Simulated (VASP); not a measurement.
# TiC (Fm-3m) in VASP: elastic constants with PBE

Aim: the elastic constants of TiC with PBE.

Program: VASP 6.6.1. These are calculated values, not measurements. Logs are shortened: lines on timing, memory, paths and dates and some standing lists are left out, and cuts for length are marked.

### Step 1. The cell of the first run

Symmetry: Fm-3m, No. 225, cubic system. Conventional cell: a = 4.226 Å, b = 4.226 Å, c = 4.226 Å, α = 90.00°, β = 90.00°, γ = 90.00°. Within 2.8 Å of Ti (site symmetry m-3m) lie 6 C at 2.11 Å. Within 2.8 Å of C (site symmetry m-3m) lie 6 Ti at 2.11 Å.

### Step 2. Elastic constants, PBE

INCAR

```
  PREC = Accurate
  ENCUT = 600
  EDIFF = 1E-8
  ISMEAR = -1
  SIGMA = 0.15
  LREAL = False
  LASPH = True
  NELM = 80
  ALGO = Normal
  ISIF = 3
  LWAVE = False
  LCHARG = False
  GGA = PE
  IBRION = 6
  NFREE = 2
  POTIM = 0.015
  NSW = 1
```

KPOINTS

```
regular mesh
0
Gamma
  18 18 18
```

POSCAR

```
TiC
1.0
    0.0000000000      2.1127688420      2.1127688420
    2.1127688420      0.0000000000      2.1127688420
    2.1127688420      2.1127688420      0.0000000000
Ti C
1 1
Direct
    0.0000000000      0.0000000000      0.0000000000
    0.5000000000      0.5000000000      0.5000000000
```

Potentials or basis: VASP PAW PBE potentials, release 64 (Ti_sv, C).

Run with:

```bash
$ cat potpaw_PBE.64/Ti_sv/POTCAR potpaw_PBE.64/C/POTCAR > POTCAR
$ mpirun -np 1 vasp_std > vasp.out
```

OUTCAR:

```text
PREC = Accurate
   ENCUT = 600
   EDIFF = 1E-8
   ISMEAR = -1
   LREAL = False
   LASPH = True
   NELM = 80
   ISIF = 3
   GGA = PE
   IBRION = 6
   NFREE = 2
   POTIM = 0.015
   NSW = 1

 ion  position               nearest neighbor table
   1  0.000  0.000  0.000-   2 2.11   2 2.11   2 2.11   2 2.11   2 2.11   2 2.11
   2  0.500  0.500  0.500-   1 2.11   1 2.11   1 2.11   1 2.11   1 2.11   1 2.11

  LATTYP: Found a face centered cubic cell.
 ALAT       =     4.2255376840

  Lattice vectors:

 A1 = (   0.0000000000,   2.1127688420,   2.1127688420)
 A2 = (   2.1127688420,   0.0000000000,   2.1127688420)
 A3 = (   2.1127688420,   2.1127688420,   0.0000000000)

Analysis of symmetry for initial positions (statically):
=====================================================================
 Subroutine PRICEL returns:
 Original cell was already a primitive cell.

 Routine SETGRP: Setting up the symmetry group for a
 face centered cubic supercell.

 Subroutine GETGRP returns: Found 48 space group operations
 (whereof 48 operations were pure point group operations)
 out of a pool of 48 trial point group operations.

The static configuration has the point symmetry O_h .

Analysis of symmetry for dynamics (positions and initial velocities):
=====================================================================
 Subroutine PRICEL returns:
 Original cell was already a primitive cell.

 Routine SETGRP: Setting up the symmetry group for a
 face centered cubic supercell.

 Subroutine GETGRP returns: Found 48 space group operations
 (whereof 48 operations were pure point group operations)
 out of a pool of 48 trial point group operations.

The dynamic configuration has the point symmetry O_h .

 Subroutine INISYM returns: Found 48 space group operations
 (whereof 48 operations are pure point group operations),
 and found     1 'primitive' translations

----------------------------------------------------------------------------------------

                                     Primitive cell

  volume of cell :      18.8619

  direct lattice vectors                    reciprocal lattice vectors
     0.000000000  2.112768842  2.112768842    -0.236656273  0.236656273  0.236656273
     2.112768842  0.000000000  2.112768842     0.236656273 -0.236656273  0.236656273
     2.112768842  2.112768842  0.000000000     0.236656273  0.236656273 -0.236656273

  length of vectors
     2.987906351  2.987906351  2.987906351     0.409900689  0.409900689  0.409900689

  position of ions in fractional coordinates (direct lattice)
     0.000000000  0.000000000  0.000000000
     0.500000000  0.500000000  0.500000000

  ion indices of the primitive-cell ions
   primitive index   ion index
                 1           1
                 2           2

----------------------------------------------------------------------------------------

 KPOINTS: regular mesh

Automatic generation of k-mesh.
 Grid dimensions read from file:
 generate k-points for:   18   18   18

 Generating k-lattice:

  Cartesian coordinates                     Fractional coordinates (reciprocal lattice)
    -0.013147571  0.013147571  0.013147571     0.055555556  0.000000000  0.000000000
     0.013147571 -0.013147571  0.013147571     0.000000000  0.055555556  0.000000000
     0.013147571  0.013147571 -0.013147571     0.000000000  0.000000000  0.055555556

  Length of vectors
     0.022772260  0.022772260  0.022772260

  Shift w.r.t. Gamma in fractional coordinates (k-lattice)
     0.000000000  0.000000000  0.000000000

 Subroutine IBZKPT returns following result:
 ===========================================

 Found    195 irreducible k-points:

 Following reciprocal coordinates:
            Coordinates               Weight
  0.000000  0.000000  0.000000      1.000000
  0.055556  0.000000  0.000000      8.000000
  0.111111  0.000000  0.000000      8.000000
  0.166667  0.000000  0.000000      8.000000
  0.222222  0.000000  0.000000      8.000000
  0.277778  0.000000  0.000000      8.000000
[... 16 lines left out ...]
 -0.277778  0.055556  0.000000     24.000000
 -0.222222  0.055556  0.000000     24.000000
 [... further k-points ...]
[... 35 lines left out ...]
   IALGO  =     38    algorithm
   IMIX   =      4    mixing-type and parameters
     AMIX     =   0.40;   BMIX     =  1.00
     AMIX_MAG =   1.60;   BMIX_MAG =  1.00
  volume/ion in A,a.u.               =       9.43        63.64
  Fermi-wavevector in a.u.,A,eV,Ry     =   1.549719  2.928543 32.676129  2.401628
  Thomas-Fermi vector in A             =   2.654485
   LORBIT       =      0    0 simple, 1 ext, 2 COOP (PROOUT), +10 PAW based schemes
   GGA     = PE    functional components
   LHFCALC =     F    Hartree Fock is set to
   AEXX    =    0.0000 exact exchange contribution
   IVDW    =     0    specifies the selected vdW correction
   LEPSILON=     F    determine dielectric tensor
   LRPA    =     F    only Hartree local field effects (RPA)
 finite differences with symmetry
 non-spin polarized calculation
  energy-cutoff  :      600.00
  volume of cell :       18.86
 maximum number of plane-waves:       641
   NGX = 11   NGY = 11   NGZ = 11

--------------------------------------- Ionic step        1  -------------------------------------------

 number of electron      16.0000000 magnetization

 Free energy of the ion-electron system (eV)
  ---------------------------------------------------
  ext. energy  EPLUGINS =         0.00000000
  ---------------------------------------------------
  free energy    TOTEN  =       -18.62338554 eV

  energy without entropy =      -18.60026828  energy(sigma->0) =      -18.61182691

------------------------ aborting loop because EDIFF is reached ----------------------------------------

  FORCE on cell =-STRESS in cart. coord.  units (eV):
  Direction    XX          YY          ZZ          XY          YZ          ZX
  --------------------------------------------------------------------------------------
  -------------------------------------------------------------------------------------
  Total        2.5947568      2.5947568      2.5947568      0.0000000     -0.0000000     -0.0000000
  in kB      220.4049287    220.4049287    220.4049287      0.0000000     -0.0000000     -0.0000000
  external PRESSURE =     220.4049287 kB  Pullay stress =       0.0000000 kB
[... 89 lines left out ...]
  FREE ENERGIE OF THE ION-ELECTRON SYSTEM (eV)
  ---------------------------------------------------
  free  energy   TOTEN  =       -18.5748153737 eV

  energy  without entropy=      -18.5520107359  energy(sigma->0) =      -18.56341305

[... ionic steps 4 to 14 ...]

--------------------------------------- Ionic step       15  -------------------------------------------

 number of electron      16.0000000 magnetization

------------------------ aborting loop because EDIFF is reached ----------------------------------------
[... 67 lines left out ...]
--------------------------------------- Ionic step       17  -------------------------------------------

 number of electron      16.0000000 magnetization

 Free energy of the ion-electron system (eV)
  ---------------------------------------------------
  ext. energy  EPLUGINS =         0.00000000
  ---------------------------------------------------
  free energy    TOTEN  =       -18.62200660 eV

  energy without entropy =      -18.59889443  energy(sigma->0) =      -18.61045051

 E-fermi :  10.3093     XC(G=0): -13.0870

 val. band max:       10.2851069365   @ k =   0.4444   0.4444   0.0000
 cond. band min:      10.3381501828   @ k =   0.5000   0.5000   0.0000
 fundamental gap:      0.0530432463
 Fermi energy:        10.3092516537

 k-point     1 :       0.0000    0.0000    0.0000
  band No.  band energies     occupation
      1     -46.0627      2.00000
      2     -22.0418      2.00000
      3     -22.0418      2.00000
      4     -22.0418      2.00000
      5      -2.4336      2.00000
      6      11.0174      0.01765
      7      11.0175      0.01765
      8      11.0272      0.01654
      9      11.9837      0.00003
     10      12.0912      0.00001
     11      12.0912      0.00001
     12      12.1848      0.00001
[... 331 lines left out ...]
 k-point    24 :      -0.2222    0.0556    0.0000
  band No.  band energies     occupation
      1     -46.0131      2.00000
      2     -22.3581      2.00000
      3     -22.0933      2.00000
      4     -22.0618      2.00000
      5      -1.0485      2.00000
      6       7.5183      2.00000
      7       8.3928      1.99999
      8       8.6555      1.99997
      9      11.9512      0.00004
     10      12.4120      0.00000
     11      13.4813      0.00000
     12      15.9182      0.00000

 [... further k-points ...]
[... 5 lines left out ...]
  --------------------------------------------------------------------------------------
  -------------------------------------------------------------------------------------
  Total        2.6055764      2.5951673      2.5951673      0.0000000     -0.0000000      0.0000000
  in kB      221.3239647    220.4397900    220.4397900      0.0000000     -0.0000000      0.0000000
  external PRESSURE =     220.7345149 kB  Pullay stress =       0.0000000 kB
[... 17 lines left out ...]
  FREE ENERGIE OF THE ION-ELECTRON SYSTEM (eV)
  ---------------------------------------------------
  free  energy   TOTEN  =       -18.6220065951 eV

  energy  without entropy=      -18.5988944324  energy(sigma->0) =      -18.61045051

 INTERNAL STRAIN TENSORS FROM STRAINED CELLS
 ============================================

 INTERNAL STRAIN TENSOR FOR ION    1 for displacements in x,y,z  (eV/Angst):
          X           Y           Z          XY          YZ          ZX
  --------------------------------------------------------------------------------
  x    -0.00000    -0.00000     0.00000     0.00000    -0.00000     0.00000
  y    -0.00000     0.00000     0.00000     0.00000     0.00000    -0.00000
  z     0.00000     0.00000    -0.00000     0.00000    -0.00000    -0.00000

 INTERNAL STRAIN TENSORS FROM DISPLACED ATOMS
 ============================================

 INTERNAL STRAIN TENSOR FOR ION    1 for displacements in x,y,z  (eV/Angst):
          X           Y           Z          XY          YZ          ZX
  --------------------------------------------------------------------------------
  x     0.00000     0.00000     0.00000     0.00000     0.00000     0.00000
  y     0.00000     0.00000     0.00000     0.00000     0.00000     0.00000
  z     0.00000     0.00000     0.00000     0.00000     0.00000     0.00000

 INTERNAL STRAIN TENSOR FOR ION    2 for displacements in x,y,z  (eV/Angst):
          X           Y           Z          XY          YZ          ZX
  --------------------------------------------------------------------------------
  x     0.00000     0.00000     0.00000     0.00000     0.00000     0.00000
  y     0.00000     0.00000     0.00000     0.00000     0.00000     0.00000
  z     0.00000     0.00000     0.00000     0.00000     0.00000     0.00000

 Eigenvectors and eigenvalues of the dynamical matrix
 ----------------------------------------------------

   1 f  =   17.663712 THz   110.984378 2PiTHz  589.198025 cm-1    73.051212 meV
             X         Y         Z           dx          dy          dz
      0.000000  0.000000  0.000000     0.447869    0.000000    0.000000
      2.112769  2.112769  2.112769    -0.894099    0.000000   -0.000000
[... 21 lines left out ...]
   6 f/i=    0.000851 THz     0.005345 2PiTHz    0.028375 cm-1     0.003518 meV
             X         Y         Z           dx          dy          dz
      0.000000  0.000000  0.000000    -0.397270   -0.171782    0.782356
      2.112769  2.112769  2.112769    -0.198999   -0.086048    0.391895

--------------------------------------------------------------------------------------------------------

 ELASTIC MODULI CONTR FROM IONIC RELAXATION (kBar)
 Direction    XX          YY          ZZ          XY          YZ          ZX
 --------------------------------------------------------------------------------
 XX           0.0000      0.0000      0.0000      0.0000      0.0000      0.0000
 YY           0.0000      0.0000      0.0000      0.0000      0.0000      0.0000
 ZZ           0.0000      0.0000      0.0000      0.0000      0.0000      0.0000
 XY           0.0000      0.0000      0.0000      0.0000      0.0000      0.0000
 YZ           0.0000      0.0000      0.0000      0.0000      0.0000      0.0000
 ZX           0.0000      0.0000      0.0000      0.0000      0.0000      0.0000
 --------------------------------------------------------------------------------

 TOTAL ELASTIC MODULI (kBar)
 Direction    XX          YY          ZZ          XY          YZ          ZX
 --------------------------------------------------------------------------------
 XX        6726.0050   1300.8966   1300.8966      0.0000     -0.0000     -0.0000
 YY        1300.8966   6726.0050   1300.8966      0.0000      0.0000     -0.0000
 ZZ        1300.8966   1300.8966   6726.0050      0.0000      0.0000      0.0000
 XY           0.0000      0.0000      0.0000   1825.9306      0.0000     -0.0000
 YZ          -0.0000      0.0000      0.0000      0.0000   1825.9306     -0.0000
 ZX          -0.0000     -0.0000      0.0000     -0.0000     -0.0000   1825.9306
 --------------------------------------------------------------------------------
```

Run time: 33 min. Hardware: 1 thread of Intel Xeon Platinum 8259CL at 2.50GHz (Skylake/Cascade Lake), shared host; peak memory 0.84 GiB.

What came out:

```yaml
Elastic_constants_C11_C12_C44: 695, 152, 183 GPa
Voigt_bulk_modulus: 333 GPa
Highest_phonon_frequency_at_Γ: 589 cm⁻¹
```

Phonon frequencies in cm⁻¹ (negative: imaginary):
```tsv
q point	frequencies
(0.000, 0.000, 0.000)	0 0 0 589 589 589
```

Elastic tensor in Voigt notation (GPa, in the Cartesian axes of the cell as first typed):
```
695 152 152   0   0   0
152 695 152   0   0   0
152 152 695   0   0   0
  0   0   0 183   0   0
  0   0   0   0 183   0
  0   0   0   0   0 183
```

Clamped-ion elastic tensor (GPa):
```
695 152 152   0   0   0
152 695 152   0   0   0
152 152 695   0   0   0
  0   0   0 183   0   0
  0   0   0   0 183   0
  0   0   0   0   0 183
```

On the elastic constants: the cell is under a pressure of 22.0 GPa, the mean of the first three numbers on the first "in kB" line of OUTCAR. VASP's IBRION = 6 tables leave the pressure out of the nine constants of the upper-left block (C11, C12, …, C33). This is a convention, and it matters only for a stressed cell: the moduli and the test of stability need the slopes of stress against strain, which include it. So 22.0 GPa was added to those nine, and the others, such as C44, are unchanged. That makes C11 695 GPa in place of 673, and the Voigt bulk modulus 333 GPa in place of 311. The table in the OUTCAR excerpt is as VASP printed it.

Caveat: the cell is under stress, which shifts elastic constants.
